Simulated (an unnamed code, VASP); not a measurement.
HfSiO4 in VASP and in the unnamed code

```
Hf Si O
1.0
    -3.28625    3.28625    2.98160
     3.28625   -3.28625    2.98160
     3.28625    3.28625   -2.98160
Hf Si O
2 2 8
Cartesian
  0.0000 0.0000 0.0000
  0.0000 3.2862 1.4908
  0.0000 0.0000 2.9816
  3.2862 0.0000 1.4908
  2.0736 3.2862 1.0746
  3.2863 -1.2126 2.5654
  1.2126 0.0000 4.0562
  3.2862 1.2126 2.5654
  2.0736 0.0000 0.4162
  0.0000 1.2126 1.9070
  4.4989 0.0000 0.4162
  3.2862 2.0736 -1.0746
```

Alike in both runs: task relaxation of cell and atoms; functional RPBE; k mesh 6 × 6 × 6; occupations fermi-dirac, width 0.05 eV; no spin polarisation.

|  | VASP | unnamed code |
| --- | --- | --- |
| version | VASP 6.6.1 | unnamed code |
| potentials or method | VASP PAW PBE potentials, release 64 (Hf_pv, Si, O) | unnamed-code PAW |
| plane-wave cutoff (eV) | 600 | 420 |
| valence electrons in the cell | 76 | 108 |

```tsv
	VASP	unnamed code	unnamed code less VASP
gap on the k mesh at the Fermi level, each at its own relaxed structure (eV)	5.30	5.29	-0.011
relaxed volume (Å³/atom)	11.18	11.31	+0.126
relaxed length of the cell vector where the two differ most in proportion (Å)	5.599	5.620	+0.0214
```

VASP's potentials were made for PBE, not for RPBE. VASP's potentials hold 76 valence electrons a cell and the unnamed code's 108, so a difference there can come from the potentials and not from the codes.

Spin-orbit coupling is off throughout. Noted on the unnamed code's run: the plane-wave basis is chosen anew once the cell has moved, so the energies of steps on either side of that aren't comparable.

Time and hardware:

- unnamed code: 45 s of wall time on 4 threads of an Arm Neoverse V1, started by `dft run input.yaml --threads 4 --pin off --max-ram 11264MiB --backend cpu --events-out ev --progress --plain --runs-dir out`.

Each time is that of a single run on a shared host, so it is rough. The unnamed code's time covers its whole relaxation, of 9 steps. The unnamed code was a development build. These times show the scale of the cost.
